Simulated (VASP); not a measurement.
# TaS2 in VASP: single point with PBE+D3(BJ)

Aim: the single point of TaS2 with PBE+D3(BJ).

All numbers are computed with VASP 6.6.1; they aren't measurements. Logs are shortened: lines on timing, memory, paths and dates and some standing lists are left out, and cuts for length are marked.

## (1) The cell of the first run

The cell holds a slab with vacuum, 3 atoms: a = 3.286 Å, b = 3.286 Å, c = 25.900 Å, α = 90.00°, β = 90.00°, γ = 120.00°.

## (2) Single point, PBE+D3(BJ)

File INCAR:

```
ALGO = Normal
DIPOL = 0.5 0.5 0.359
EDIFF = 1E-6
ENCUT = 400
GGA = PE
GGA_COMPAT = F
IDIPOL = 3
ISIF = 2
ISMEAR = 0
IVDW = 12
LASPH = T
LCHARG = F
LDIPOL = T
LREAL = F
LWAVE = F
NBANDS = 18
NELM = 120
NELMDL = -8
PREC = Accurate
SIGMA = 0.04
```

File KPOINTS:

```
k-points
0
Gamma
  12 12 1
```

File POSCAR:

```
TaS2
1.0
    3.2860284630      0.0000000000      0.0000000000
   -1.6430142315      2.8457841266      0.0000000000
    0.0000000000      0.0000000000     25.9000000000
S Ta
2 1
Direct
    0.6666666667      0.3333333333      0.2980577191
    0.6666666667      0.3333333333      0.4196069460
    0.3333333333      0.6666666667      0.3588856231
```

Potentials or basis: VASP PAW PBE potentials, release 64 (S, Ta_pv).

The run is started by

```console
$ cat potpaw_PBE.64/S/POTCAR potpaw_PBE.64/Ta_pv/POTCAR > POTCAR
$ mpirun -np 1 vasp_std > vasp.out
```

OUTCAR:

```text
EDIFF = 1E-6
   ENCUT = 400
   GGA = PE
   ISIF = 2
   ISMEAR = 0
   IVDW = 12
   LASPH = T
   LREAL = F
   NELM = 120
   NELMDL = -8
   PREC = Accurate
 IVDW          = 12

 ion  position               nearest neighbor table
   1  0.667  0.333  0.298-   3 2.47   3 2.47   3 2.47
   2  0.667  0.333  0.420-   3 2.46   3 2.46   3 2.46
   3  0.333  0.667  0.359-   2 2.46   2 2.46   2 2.46   1 2.47   1 2.47   1 2.47

  LATTYP: Found a hexagonal cell.
 ALAT       =     3.2860284630
 C/A-ratio  =     7.8818550392

  Lattice vectors:

 A1 = (   3.2860284630,   0.0000000000,   0.0000000000)
 A2 = (  -1.6430142315,   2.8457841266,   0.0000000000)
 A3 = (   0.0000000000,   0.0000000000,  25.9000000000)

Analysis of symmetry for initial positions (statically):
=====================================================================
 Subroutine PRICEL returns:
 Original cell was already a primitive cell.

 Routine SETGRP: Setting up the symmetry group for a
 hexagonal supercell.

 Subroutine GETGRP returns: Found  6 space group operations
 (whereof  6 operations were pure point group operations)
 out of a pool of 24 trial point group operations.

The static configuration has the point symmetry C_3v.

Analysis of symmetry for dynamics (positions and initial velocities):
=====================================================================
 Subroutine PRICEL returns:
 Original cell was already a primitive cell.

 Routine SETGRP: Setting up the symmetry group for a
 hexagonal supercell.

 Subroutine GETGRP returns: Found  6 space group operations
 (whereof  6 operations were pure point group operations)
 out of a pool of 24 trial point group operations.

The dynamic configuration has the point symmetry C_3v.

 Subroutine INISYM returns: Found  6 space group operations
 (whereof  6 operations are pure point group operations),
 and found     1 'primitive' translations

----------------------------------------------------------------------------------------

                                     Primitive cell

  volume of cell :     242.1994

  direct lattice vectors                    reciprocal lattice vectors
     3.286028463  0.000000000  0.000000000     0.304318727  0.175698499  0.000000000
    -1.643014232  2.845784127  0.000000000     0.000000000  0.351396998  0.000000000
     0.000000000  0.000000000 25.900000000     0.000000000  0.000000000  0.038610039

  length of vectors
     3.286028463  3.286028463 25.900000000     0.351396998  0.351396998  0.038610039

  position of ions in fractional coordinates (direct lattice)
     0.666666667  0.333333333  0.298057719
     0.666666667  0.333333333  0.419606946
     0.333333333  0.666666667  0.358885623

  ion indices of the primitive-cell ions
   primitive index   ion index
                 1           1
                 2           2
                 3           3

----------------------------------------------------------------------------------------

 KPOINTS: k-points

Automatic generation of k-mesh.
 Grid dimensions read from file:
 generate k-points for:   12   12    1

 Generating k-lattice:

  Cartesian coordinates                     Fractional coordinates (reciprocal lattice)
     0.025359894  0.014641542  0.000000000     0.083333333  0.000000000  0.000000000
     0.000000000  0.029283083  0.000000000     0.000000000  0.083333333  0.000000000
     0.000000000  0.000000000  0.038610039     0.000000000  0.000000000  1.000000000

  Length of vectors
     0.029283083  0.029283083  0.038610039

  Shift w.r.t. Gamma in fractional coordinates (k-lattice)
     0.000000000  0.000000000  0.000000000

 Subroutine IBZKPT returns following result:
 ===========================================

 Found     19 irreducible k-points:

 Following reciprocal coordinates:
            Coordinates               Weight
  0.000000  0.000000  0.000000      1.000000
  0.083333  0.000000  0.000000      6.000000
  0.166667 -0.000000  0.000000      6.000000
  0.250000 -0.000000  0.000000      6.000000
  0.333333  0.000000  0.000000      6.000000
  0.416667 -0.000000  0.000000      6.000000
[... 11 lines left out ...]
  0.333333  0.250000  0.000000     12.000000
  0.333333  0.333333  0.000000      2.000000
   k-points           NKPTS =     19   k-points in BZ     NKDIM =     19   number of bands    NBANDS=     18
   number of dos      NEDOS =    301   number of ions     NIONS =      3
   total plane-waves  NPLWV = 103680
   dimension x,y,z NGX =    24 NGY =   24 NGZ =  180
   dimension x,y,z NGXF=    48 NGYF=   48 NGZF=  360
   ions per type =               2   1
   NGX,Y,Z   is equivalent  to a cutoff of  12.14, 12.14, 11.55 a.u.
   NGXF,Y,Z  is equivalent  to a cutoff of  24.28, 24.28, 23.11 a.u.
 SYSTEM =  unknown system
   PREC   = accura    normal or accurate (medium, high low for compatibility)
   ISTART =      0    job   : 0-new  1-cont  2-samecut
   ICHARG =      2    charge: 1-file 2-atom 10-const
   ISPIN  =      1    spin polarized calculation?
   LNONCOLLINEAR =      F non collinear calculations
   LSORBIT =      F    spin-orbit coupling
   LASPH  =      T    aspherical Exc in radial PAW
   ENCUT  =  400.0 eV  29.40 Ry    5.42 a.u.   5.36  5.36 42.24*2*pi/ulx,y,z
   NELM   =    120;   NELMIN=  2; NELMDL= -8     # of ELM steps
   EDIFF  = 0.1E-05   stopping-criterion for ELM
   LREAL  =      F    real-space projection
   EDIFFG = 0.1E-04   stopping-criterion for IOM
   NSW    =      0    number of steps for IOM
   IBRION =     -1    ionic relax: 0-MD 1-quasi-New 2-CG
   NFREE  =      0    steps in history (QN), initial steepest desc. (CG)
   ISIF   =      2    stress and relaxation
   ISYM   =      2    0-nonsym 1-usesym 2-fastsym
   POTIM  = 0.5000    time-step for ionic-motion
   TEBEG  =    0.0;   TEEND  =   0.0 temperature during run
   PSTRESS=    0.0 pullay stress
   NELECT =      23.0000    total number of electrons
   NUPDOWN=      -1.0000    fix difference up-down
   EMIN   =  10.00;   EMAX   =-10.00  energy-range for DOS
   EFERMI =   0.00;   METHOD = LEGACY
   ISMEAR =     0;   SIGMA  =   0.04  broadening in eV -4-tet -1-fermi 0-gaus
   EFERMI_NEDOS =   21; number of points for ismear=-14 and -15
   IALGO  =     38    algorithm
   IMIX   =      4    mixing-type and parameters
     AMIX     =   0.40;   BMIX     =  1.00
     AMIX_MAG =   1.60;   BMIX_MAG =  1.00
  volume/ion in A,a.u.               =      80.73       544.81
  Fermi-wavevector in a.u.,A,eV,Ry     =   0.746895  1.411428  7.590047  0.557853
  Thomas-Fermi vector in A             =   1.842824
   LORBIT       =      0    0 simple, 1 ext, 2 COOP (PROOUT), +10 PAW based schemes
   GGA     = PE    functional components
   LHFCALC =     F    Hartree Fock is set to
   AEXX    =    0.0000 exact exchange contribution
   IVDW    =    12    specifies the selected vdW correction
   LEPSILON=     F    determine dielectric tensor
   LRPA    =     F    only Hartree local field effects (RPA)
 non-spin polarized calculation
 Gauss-broadening in eV      SIGMA  =   0.04
  energy-cutoff  :      400.00
  volume of cell :      242.20
 maximum number of plane-waves:      4477
 NGX is ok and might be reduce to    24
   NGX = 11   NGY = 11   NGZ = 85

 number of electron      22.9999994 magnetization

 dipolmoment           0.000000      0.000000     -0.000334 electrons x Angstroem

 Free energy of the ion-electron system (eV)
  ---------------------------------------------------
  ext. energy  EPLUGINS =         0.00000000
  ---------------------------------------------------
  free energy    TOTEN  =       -23.19052627 eV

  energy without entropy =      -23.18928442  energy(sigma->0) =      -23.18990535

 E-fermi :  -3.3648     XC(G=0):  -2.8850

 val. band max:       -3.3687948064   @ k =   0.2500  -0.0000   0.0000
 cond. band min:      -3.2816250359   @ k =   0.3333   0.1667   0.0000
 fundamental gap:      0.0871697705
 Fermi energy:        -3.3648351502

 k-point     1 :       0.0000    0.0000    0.0000
  band No.  band energies     occupation
      1     -37.8059      2.00000
      2     -37.6673      2.00000
      3     -37.6673      2.00000
      4     -17.4602      2.00000
      5     -15.8976      2.00000
      6      -9.0467      2.00000
[... 10 lines left out ...]
     17       1.5020      0.00000
     18       2.2237      0.00000

 k-point     2 :       0.0833    0.0000    0.0000
  band No.  band energies     occupation
      1     -37.8015      2.00000
      2     -37.6911      2.00000
      3     -37.6727      2.00000
      4     -17.3568      2.00000
      5     -15.8653      2.00000
      6      -8.9205      2.00000
[... 10 lines left out ...]
     17       1.9254      0.00000
     18       2.3564      0.00000

 k-point     3 :       0.1667   -0.0000    0.0000
  band No.  band energies     occupation
      1     -37.7892      2.00000
      2     -37.7555      2.00000
      3     -37.6875      2.00000
      4     -17.0641      2.00000
      5     -15.7741      2.00000
      6      -8.5778      2.00000
[... 10 lines left out ...]
     17       2.5764      0.00000
     18       2.7343      0.00000

 k-point     4 :       0.2500   -0.0000    0.0000
  band No.  band energies     occupation
      1     -37.8421      2.00000
      2     -37.7724      2.00000
      3     -37.7076      2.00000
      4     -16.6349      2.00000
      5     -15.6413      2.00000
      6      -8.2143      2.00000
[... 10 lines left out ...]
     17       3.1358      0.00000
     18       3.3176      0.00000

 k-point     5 :       0.3333    0.0000    0.0000
  band No.  band energies     occupation
      1     -37.9273      2.00000
      2     -37.7556      2.00000
      3     -37.7276      2.00000
      4     -16.1596      2.00000
      5     -15.4971      2.00000
      6      -8.5036      2.00000
[... 10 lines left out ...]
     17       3.4477      0.00000
     18       4.0007      0.00000

 k-point     6 :       0.4167   -0.0000    0.0000
  band No.  band energies     occupation
      1     -37.9888      2.00000
      2     -37.7432      2.00000
      3     -37.7422      2.00000
      4     -15.7698      2.00000
      5     -15.3828      2.00000
      6      -8.9776      2.00000
[... 10 lines left out ...]
     17       2.7202      0.00000
     18       4.4058      0.00000

 k-point     7 :       0.5000   -0.0000    0.0000
  band No.  band energies     occupation
      1     -38.0111      2.00000
      2     -37.7475      2.00000
      3     -37.7387      2.00000
      4     -15.6150      2.00000
      5     -15.3389      2.00000
      6      -9.1652      2.00000
[... 10 lines left out ...]
     17       2.1408      0.00000
     18       4.6275      0.00000

 k-point     8 :       0.0833    0.0833    0.0000
  band No.  band energies     occupation
      1     -37.7931      2.00000
      2     -37.7340      2.00000
      3     -37.6840      2.00000
      4     -17.1586      2.00000
      5     -15.8035      2.00000
      6      -8.6831      2.00000
[... 10 lines left out ...]
     17       2.4315      0.00000
     18       2.6120      0.00000
[... 124 lines left out ...]
     17       4.0349      0.00000
     18       4.4158      0.00000

 k-point    15 :       0.3333    0.1667    0.0000
  band No.  band energies     occupation
      1     -37.9684      2.00000
      2     -37.7921      2.00000
      3     -37.7387      2.00000
      4     -15.6305      2.00000
      5     -15.3239      2.00000
      6      -8.6585      2.00000
[... 10 lines left out ...]
     17       3.2872      0.00000
     18       4.9228      0.00000

 k-point    16 :       0.4167    0.1667    0.0000
  band No.  band energies     occupation
      1     -37.9832      2.00000
      2     -37.8014      2.00000
      3     -37.7348      2.00000
      4     -15.4949      2.00000
      5     -15.2817      2.00000
      6      -8.7762      2.00000
[... 10 lines left out ...]
     17       2.7704      0.00000
     18       5.3749      0.00000

 k-point    17 :       0.2500    0.2500    0.0000
  band No.  band energies     occupation
      1     -37.9481      2.00000
      2     -37.8130      2.00000
      3     -37.7387      2.00000
      4     -15.6355      2.00000
      5     -15.3189      2.00000
      6      -8.4161      2.00000
[... 10 lines left out ...]
     17       3.8540      0.00000
     18       4.8047      0.00000

 k-point    18 :       0.3333    0.2500    0.0000
  band No.  band energies     occupation
      1     -37.9523      2.00000
      2     -37.8473      2.00000
      3     -37.7325      2.00000
      4     -15.4255      2.00000
      5     -15.2470      2.00000
      6      -8.3777      2.00000
[... 10 lines left out ...]
     17       3.4271      0.00000
     18       4.6588      0.00000

 k-point    19 :       0.3333    0.3333    0.0000
  band No.  band energies     occupation
      1     -37.9264      2.00000
      2     -37.8876      2.00000
      3     -37.7303      2.00000
      4     -15.3492      2.00000
      5     -15.2166      2.00000
      6      -8.3912      2.00000
[... 10 lines left out ...]
     17       3.7306      0.00000
     18       4.0455      0.00000

------------------------ aborting loop because EDIFF is reached ----------------------------------------

 vacuum level on the upper side and lower side of the slab       (xc-potential included)        -0.014        -0.007

 Edisp (eV)   -0.87886

 E8    (eV) :    -0.4008

  FORCE on cell =-STRESS in cart. coord.  units (eV):
  Direction    XX          YY          ZZ          XY          YZ          ZX
  --------------------------------------------------------------------------------------
  -------------------------------------------------------------------------------------
  Total       0.75967     0.75967     0.08427     0.00000     0.00000    -0.00000
  in kB       5.02533     5.02533     0.55748     0.00000     0.00000    -0.00000
  external pressure =        3.54 kB  Pullay stress =        0.00 kB

 VOLUME and BASIS-vectors are now :
 -----------------------------------------------------------------------------
  energy-cutoff  :      400.00
  volume of cell :      242.20
      direct lattice vectors                 reciprocal lattice vectors
     3.286028463  0.000000000  0.000000000     0.304318727  0.175698499  0.000000000
    -1.643014232  2.845784127  0.000000000     0.000000000  0.351396998  0.000000000
     0.000000000  0.000000000 25.900000000     0.000000000  0.000000000  0.038610039

 POSITION                                       TOTAL-FORCE (eV/Angst)
 -----------------------------------------------------------------------------------
      1.64301      0.94859      7.71969        -0.000000      0.000000     -0.018400
      1.64301      0.94859     10.86782        -0.000000      0.000000      0.052256
     -0.00000      1.89719      9.29514         0.000000     -0.000000     -0.033856
 -----------------------------------------------------------------------------------
    total drift:                               -0.000000      0.000000      0.000249

  FREE ENERGIE OF THE ION-ELECTRON SYSTEM (eV)
  ---------------------------------------------------
  free  energy   TOTEN  =       -24.0693836331 eV

  energy  without entropy=      -24.0681417762  energy(sigma->0) =      -24.06876270

 vacuum level on the upper side and lower side of the slab         2.505         2.512
```

It took 63 s on 1 thread of Intel Xeon Platinum 8488C (Sapphire Rapids), shared host; peak memory 0.32 GiB.

Results:

```yaml
Free_energy: -24.0694 eV
Largest_force: 0.052 eV/Å
Band_gap_on_the_k_mesh: zero (an odd number of electrons rules out a gap without spin polarisation)
Dispersion_energy_per_atom: -0.293 eV
```

Forces on the atoms (eV/Å):
```
S    0.000  0.000 -0.018
S    0.000  0.000  0.052
Ta   0.000  0.000 -0.034
```

Levels at points of the mesh, in eV from the Fermi level:
| k point | band 9 | band 10 | band 11 | band 12 | band 13 | band 14 |
| --- | --- | --- | --- | --- | --- | --- |
| (0.00, 0.00, 0.00) | -1.64 | -1.16 | -1.16 | 0.94 | 3.41 | 3.41 |
| (0.50, 0.00, 0.00) | -2.85 | -1.63 | -1.12 | -0.27 | 3.86 | 4.22 |

Caveat: spin-orbit coupling is left out, which moves the levels of the heavy elements.
